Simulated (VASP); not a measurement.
# CoO (Pm-3m) in VASP: single point with r2SCAN+U

Aim: the single point of CoO with r2SCAN+U.

Program: VASP 6.6.1. These are calculated values, not measurements. Logs are shortened: lines on timing, memory, paths and dates and some standing lists are left out, and cuts for length are marked.

**1. The cell of the first run**

Symmetry: Pm-3m, No. 221, cubic system. The conventional cell has a = 2.502 Å, b = 2.502 Å, c = 2.502 Å, α = 90.00°, β = 90.00°, γ = 90.00°. Co (site symmetry m-3m) has 8 O at 2.17 Å and 6 Co at 2.50 Å within 2.9 Å. Within 2.9 Å of O (site symmetry m-3m) lie 8 Co at 2.17 Å and 6 O at 2.50 Å.

**2. Single point, r2SCAN+U**

POSCAR reads:

```
CoO
1.0
    2.5024186096      0.0000000000      0.0000000000
    0.0000000000      2.5024186096      0.0000000000
    0.0000000000      0.0000000000      2.5024186096
Co O
1 1
Direct
    0.0000000000      0.0000000000      0.0000000000
    0.5000000000      0.5000000000      0.5000000000
```

INCAR.step1 reads:

```
SYSTEM = CoO
PREC     = Accurate       ! precision mode
ENCUT    = 1480           ! plane-wave cutoff, eV
ISMEAR   = 0              ! smearing method
SIGMA    = 0.02           ! smearing width, eV
LREAL    = .False.        ! projectors in reciprocal space
LASPH    = .True.         ! aspherical terms in the spheres
NELM     = 200            ! most SCF steps
LMAXMIX  = 4              ! l up to which the mixer works
LDAU     = .True.         ! DFT+U
LDAUTYPE = 2            
LDAUL    = 2 -1           ! shell
LDAUU    = 3.32 0         ! U, eV
LDAUJ    = 0 0          
NBANDS   = 18             ! bands
GGA      = PE             ! functional
ALGO     = Normal         ! electronic algorithm
EDIFF    = 1E-5           ! SCF threshold, eV
LWAVE    = .True.         ! write WAVECAR
LCHARG   = .False.        ! write CHGCAR
GGA_COMPAT= .False.
```

INCAR.step2 reads:

```
SYSTEM = CoO
PREC     = Accurate       ! precision mode
ENCUT    = 1480           ! plane-wave cutoff, eV
EDIFF    = 1E-6           ! SCF threshold, eV
ISMEAR   = 0              ! smearing method
SIGMA    = 0.02           ! smearing width, eV
LREAL    = .False.        ! projectors in reciprocal space
LASPH    = .True.         ! aspherical terms in the spheres
NELM     = 200            ! most SCF steps
ALGO     = Normal         ! electronic algorithm
ISIF     = 2              ! what is computed and relaxed
LWAVE    = .False.        ! write WAVECAR
LCHARG   = .False.        ! write CHGCAR
LMAXMIX  = 4              ! l up to which the mixer works
LDAU     = .True.         ! DFT+U
LDAUTYPE = 2            
LDAUL    = 2 -1           ! shell
LDAUU    = 3.32 0         ! U, eV
LDAUJ    = 0 0          
LDAUPRINT= 1            
METAGGA  = R2SCAN         ! meta-GGA
LMIXTAU  = .True.       
NBANDS   = 18             ! bands
ISTART   = 1            
GGA_COMPAT= .False.
```

KPOINTS reads:

```
regular mesh
0
Gamma
  10 10 10
  0 0 0
```

Potentials or basis: VASP PAW PBE potentials, release 64 (Co_sv, O_h).

The run is started by

```
$ cat potpaw_PBE.64/Co_sv/POTCAR potpaw_PBE.64/O_h/POTCAR > POTCAR
$ cp INCAR.step1 INCAR
$ mpirun -np 1 vasp_std > vasp.out
$ cp INCAR.step2 INCAR
$ mpirun -np 1 vasp_std > vasp.out
```

OUTCAR:

```text
SYSTEM = CoO
   PREC = Accurate
   ENCUT = 1480
   EDIFF = 1E-6
   ISMEAR = 0
   LREAL = .False.
   LASPH = .True.
   NELM = 200
   ISIF = 2
   METAGGA = R2SCAN
   ISTART = 1

 ion  position               nearest neighbor table
   1  0.000  0.000  0.000-
   2  0.500  0.500  0.500-

  LATTYP: Found a simple cubic cell.
 ALAT       =     2.5024186096

  Lattice vectors:

 A1 = (   2.5024186096,   0.0000000000,   0.0000000000)
 A2 = (   0.0000000000,   2.5024186096,   0.0000000000)
 A3 = (   0.0000000000,   0.0000000000,   2.5024186096)

Analysis of symmetry for initial positions (statically):
=====================================================================
 Subroutine PRICEL returns:
 Original cell was already a primitive cell.

 Routine SETGRP: Setting up the symmetry group for a
 simple cubic supercell.

 Subroutine GETGRP returns: Found 48 space group operations
 (whereof 48 operations were pure point group operations)
 out of a pool of 48 trial point group operations.

The static configuration has the point symmetry O_h .

Analysis of symmetry for dynamics (positions and initial velocities):
=====================================================================
 Subroutine PRICEL returns:
 Original cell was already a primitive cell.

 Routine SETGRP: Setting up the symmetry group for a
 simple cubic supercell.

 Subroutine GETGRP returns: Found 48 space group operations
 (whereof 48 operations were pure point group operations)
 out of a pool of 48 trial point group operations.

The dynamic configuration has the point symmetry O_h .

 Subroutine INISYM returns: Found 48 space group operations
 (whereof 48 operations are pure point group operations),
 and found     1 'primitive' translations

----------------------------------------------------------------------------------------

                                     Primitive cell

  volume of cell :      15.6704

  direct lattice vectors                    reciprocal lattice vectors
     2.502418610  0.000000000  0.000000000     0.399613396  0.000000000  0.000000000
     0.000000000  2.502418610  0.000000000     0.000000000  0.399613396  0.000000000
     0.000000000  0.000000000  2.502418610     0.000000000  0.000000000  0.399613396

  length of vectors
     2.502418610  2.502418610  2.502418610     0.399613396  0.399613396  0.399613396

  position of ions in fractional coordinates (direct lattice)
     0.000000000  0.000000000  0.000000000
     0.500000000  0.500000000  0.500000000

  ion indices of the primitive-cell ions
   primitive index   ion index
                 1           1
                 2           2

----------------------------------------------------------------------------------------

 KPOINTS: regular mesh

Automatic generation of k-mesh.
 Grid dimensions read from file:
 generate k-points for:   10   10   10

 Generating k-lattice:

  Cartesian coordinates                     Fractional coordinates (reciprocal lattice)
     0.039961340  0.000000000  0.000000000     0.100000000  0.000000000  0.000000000
     0.000000000  0.039961340  0.000000000     0.000000000  0.100000000  0.000000000
     0.000000000  0.000000000  0.039961340     0.000000000  0.000000000  0.100000000

  Length of vectors
     0.039961340  0.039961340  0.039961340

  Shift w.r.t. Gamma in fractional coordinates (k-lattice)
     0.000000000  0.000000000  0.000000000

 Subroutine IBZKPT returns following result:
 ===========================================

 Found     56 irreducible k-points:

 Following reciprocal coordinates:
            Coordinates               Weight
  0.000000  0.000000  0.000000      1.000000
  0.100000  0.000000  0.000000      6.000000
  0.200000  0.000000  0.000000      6.000000
  0.300000  0.000000  0.000000      6.000000
  0.400000  0.000000  0.000000      6.000000
  0.500000  0.000000  0.000000      3.000000
[... 16 lines left out ...]
  0.200000  0.100000  0.100000     24.000000
  0.300000  0.100000  0.100000     24.000000
 [... further k-points ...]
   k-points           NKPTS =     56   k-points in BZ     NKDIM =     56   number of bands    NBANDS=     18
   number of dos      NEDOS =    301   number of ions     NIONS =      2
   total plane-waves  NPLWV =  32768
   dimension x,y,z NGX =    32 NGY =   32 NGZ =   32
   dimension x,y,z NGXF=    64 NGYF=   64 NGZF=   64
   ions per type =               1   1
   NGX,Y,Z   is equivalent  to a cutoff of  21.26, 21.26, 21.26 a.u.
   NGXF,Y,Z  is equivalent  to a cutoff of  42.52, 42.52, 42.52 a.u.
 SYSTEM =  CoO
   PREC   = accura    normal or accurate (medium, high low for compatibility)
   ISTART =      1    job   : 0-new  1-cont  2-samecut
   ICHARG =      0    charge: 1-file 2-atom 10-const
   ISPIN  =      1    spin polarized calculation?
   LNONCOLLINEAR =      F non collinear calculations
   LSORBIT =      F    spin-orbit coupling
   LASPH  =      T    aspherical Exc in radial PAW
   ENCUT  = 1480.0 eV 108.78 Ry   10.43 a.u.   7.85  7.85  7.85*2*pi/ulx,y,z
   NELM   =    200;   NELMIN=  2; NELMDL=  0     # of ELM steps
   EDIFF  = 0.1E-05   stopping-criterion for ELM
   LREAL  =      F    real-space projection
   EDIFFG = 0.1E-04   stopping-criterion for IOM
   NSW    =      0    number of steps for IOM
   IBRION =     -1    ionic relax: 0-MD 1-quasi-New 2-CG
   NFREE  =      0    steps in history (QN), initial steepest desc. (CG)
   ISIF   =      2    stress and relaxation
   ISYM   =      2    0-nonsym 1-usesym 2-fastsym
   POTIM  = 0.5000    time-step for ionic-motion
   TEBEG  =    0.0;   TEEND  =   0.0 temperature during run
   PSTRESS=    0.0 pullay stress
   NELECT =      23.0000    total number of electrons
   NUPDOWN=      -1.0000    fix difference up-down
   EMIN   =  10.00;   EMAX   =-10.00  energy-range for DOS
   EFERMI =   0.00;   METHOD = LEGACY
   ISMEAR =     0;   SIGMA  =   0.02  broadening in eV -4-tet -1-fermi 0-gaus
   EFERMI_NEDOS =   21; number of points for ismear=-14 and -15
   IALGO  =     38    algorithm
   IMIX   =      4    mixing-type and parameters
     AMIX     =   0.40;   BMIX     =  1.00
     AMIX_MAG =   1.60;   BMIX_MAG =  1.00
  volume/ion in A,a.u.               =       7.84        52.87
  Fermi-wavevector in a.u.,A,eV,Ry     =   1.860476  3.515790 47.094827  3.461372
  Thomas-Fermi vector in A             =   2.908479
   LORBIT       =      0    0 simple, 1 ext, 2 COOP (PROOUT), +10 PAW based schemes
 LDA+U is selected, type is set to LDAUTYPE =  2
   angular momentum for each species LDAUL =     2   -1
   U (eV)           for each species LDAUU =   3.3  0.0
   J (eV)           for each species LDAUJ =   0.0  0.0
   METAGGA = R2SCAN    functional components
   LHFCALC =     F    Hartree Fock is set to
   AEXX    =    0.0000 exact exchange contribution
   IVDW    =     0    specifies the selected vdW correction
   LEPSILON=     F    determine dielectric tensor
   LRPA    =     F    only Hartree local field effects (RPA)
 non-spin polarized calculation
 Gauss-broadening in eV      SIGMA  =   0.02
  energy-cutoff  :     1480.00
  volume of cell :       15.67
 maximum number of plane-waves:      2048
 NGX is ok and might be reduce to    32
   NGX = 15   NGY = 15   NGZ = 15

atom =   1  type =  1  l = 2

 onsite density matrix

spin component  1

  0.5700  0.0000  0.0000  0.0000  0.0000
  0.0000  0.5700 -0.0000  0.0000 -0.0000
  0.0000 -0.0000  0.8911 -0.0000 -0.0000
  0.0000  0.0000 -0.0000  0.5700  0.0000
  0.0000 -0.0000 -0.0000  0.0000  0.8911

spin component  2

  0.5700  0.0000  0.0000  0.0000  0.0000
  0.0000  0.5700 -0.0000  0.0000 -0.0000
  0.0000 -0.0000  0.8911 -0.0000 -0.0000
  0.0000  0.0000 -0.0000  0.5700  0.0000
  0.0000 -0.0000 -0.0000  0.0000  0.8911

 occupancies and eigenvectors

  o =  0.5700  v =  0.0000 -0.0219 -0.0000 -0.9998 -0.0000  0.0000  0.0000  0.0000  0.0000  0.0000      0.0000  0.0000  0.0000  0.0000  0.0000  0.0000  0.0000  0.0000  0.0000  0.0000
  o =  0.5700  v =  0.0000  0.0000  0.0000  0.0000  0.0000  0.0000 -0.0219 -0.0000 -0.9998 -0.0000      0.0000  0.0000  0.0000  0.0000  0.0000  0.0000  0.0000  0.0000  0.0000  0.0000
  o =  0.5700  v =  0.0000 -0.9998 -0.0000  0.0219  0.0000  0.0000  0.0000  0.0000  0.0000  0.0000      0.0000  0.0000  0.0000  0.0000  0.0000  0.0000  0.0000  0.0000  0.0000  0.0000
  o =  0.5700  v =  0.0000  0.0000  0.0000  0.0000  0.0000  0.0000 -0.9998 -0.0000  0.0219  0.0000      0.0000  0.0000  0.0000  0.0000  0.0000  0.0000  0.0000  0.0000  0.0000  0.0000
  o =  0.5700  v =  0.0000  0.0000  0.0000  0.0000  0.0000  1.0000  0.0000  0.0000  0.0000  0.0000      0.0000  0.0000  0.0000  0.0000  0.0000  0.0000  0.0000  0.0000  0.0000  0.0000
  o =  0.5700  v =  1.0000  0.0000  0.0000  0.0000  0.0000  0.0000  0.0000  0.0000  0.0000  0.0000      0.0000  0.0000  0.0000  0.0000  0.0000  0.0000  0.0000  0.0000  0.0000  0.0000
  o =  0.8911  v =  0.0000  0.0000  0.0000  0.0000  0.0000  0.0000 -0.0000 -0.0392  0.0000 -0.9992      0.0000  0.0000  0.0000  0.0000  0.0000  0.0000  0.0000  0.0000  0.0000  0.0000
  o =  0.8911  v =  0.0000 -0.0000 -0.0392  0.0000 -0.9992  0.0000  0.0000  0.0000  0.0000  0.0000      0.0000  0.0000  0.0000  0.0000  0.0000  0.0000  0.0000  0.0000  0.0000  0.0000
  o =  0.8911  v =  0.0000 -0.0000  0.9992 -0.0000 -0.0392  0.0000  0.0000  0.0000  0.0000  0.0000      0.0000  0.0000  0.0000  0.0000  0.0000  0.0000  0.0000  0.0000  0.0000  0.0000
  o =  0.8911  v =  0.0000  0.0000  0.0000  0.0000  0.0000  0.0000 -0.0000  0.9992 -0.0000 -0.0392      0.0000  0.0000  0.0000  0.0000  0.0000  0.0000  0.0000  0.0000  0.0000  0.0000

 number of electron      22.9999994 magnetization

 Free energy of the ion-electron system (eV)
  ---------------------------------------------------
  ext. energy  EPLUGINS =         0.00000000
  ---------------------------------------------------
  free energy    TOTEN  =       -15.78183154 eV

  energy without entropy =      -15.78103766  energy(sigma->0) =      -15.78143460

 E-fermi :  12.0715     XC(G=0): -14.9711

 val. band max:       12.0605112475   @ k =   0.4000   0.0000   0.0000
 cond. band min:      12.0722041476   @ k =   0.5000   0.0000   0.0000
 fundamental gap:      0.0116929001
 Fermi energy:        12.0714583475

 k-point     1 :       0.0000    0.0000    0.0000
  band No.  band energies     occupation
      1     -85.8612      2.00000
      2     -47.7321      2.00000
      3     -47.7321      2.00000
      4     -47.7321      2.00000
      5     -10.8393      2.00000
      6       7.7416      2.00000
[... 481 lines left out ...]
      5      -9.7393      2.00000
      6       3.9533      2.00000
[... 10 lines left out ...]
     17      32.8814      0.00000
     18      33.1052      0.00000

 [... further k-points ...]

------------------------ aborting loop because EDIFF is reached ----------------------------------------

  FORCE on cell =-STRESS in cart. coord.  units (eV):
  Direction    XX          YY          ZZ          XY          YZ          ZX
  --------------------------------------------------------------------------------------
  -------------------------------------------------------------------------------------
  Total        0.8394295      0.8394295      0.8394295     -0.0000000      0.0000000      0.0000000
  in kB       85.8252208     85.8252208     85.8252208     -0.0000000      0.0000000      0.0000000
  external PRESSURE =      85.8252208 kB  Pullay stress =       0.0000000 kB

 VOLUME and BASIS-vectors are now :
 -----------------------------------------------------------------------------
  energy-cutoff  :     1480.00
  volume of cell :       15.67
      direct lattice vectors                 reciprocal lattice vectors
     2.502418610  0.000000000  0.000000000     0.399613396  0.000000000  0.000000000
     0.000000000  2.502418610  0.000000000     0.000000000  0.399613396  0.000000000
     0.000000000  0.000000000  2.502418610     0.000000000  0.000000000  0.399613396

 POSITION                                       TOTAL-FORCE (eV/Angst)
 -----------------------------------------------------------------------------------
      0.00000      0.00000      0.00000         0.000000      0.000000      0.000000
      1.25121      1.25121      1.25121         0.000000      0.000000      0.000000
 -----------------------------------------------------------------------------------
    total drift:                                0.000000      0.000000     -0.000000

  FREE ENERGIE OF THE ION-ELECTRON SYSTEM (eV)
  ---------------------------------------------------
  free  energy   TOTEN  =       -15.7818315370 eV

  energy  without entropy=      -15.7810376625  energy(sigma->0) =      -15.78143460
```

Run time: 91 s. Hardware: 1 thread of Intel Xeon 6975P-C (Granite Rapids), shared host; peak memory 0.23 GiB.

Results:

* Free energy: -15.7818 eV
* Pressure: 8.6 GPa
* Band gap on the k mesh: zero (an odd number of electrons rules out a gap without spin polarisation)

Eigenvalues of the final occupation matrices:
| site | spin | trace | eigenvalues |
| --- | --- | --- | --- |
| site 1 d | 1 | 3.49 | 0.57 0.57 0.57 0.89 0.89 |
| site 1 d | 2 | 3.49 | 0.57 0.57 0.57 0.89 0.89 |

Caveat: the cell stands under pressure; the PAW data sets were made with another functional, which shifts forces and pressure a little; an odd number of electrons without spin polarisation forces a metal; a magnetic or distorted state may lie lower; the run has no spin polarisation; U without spin polarisation on a metal has little footing. Spin polarisation is off, so any magnetic state and its effect on volume and gap are missing.
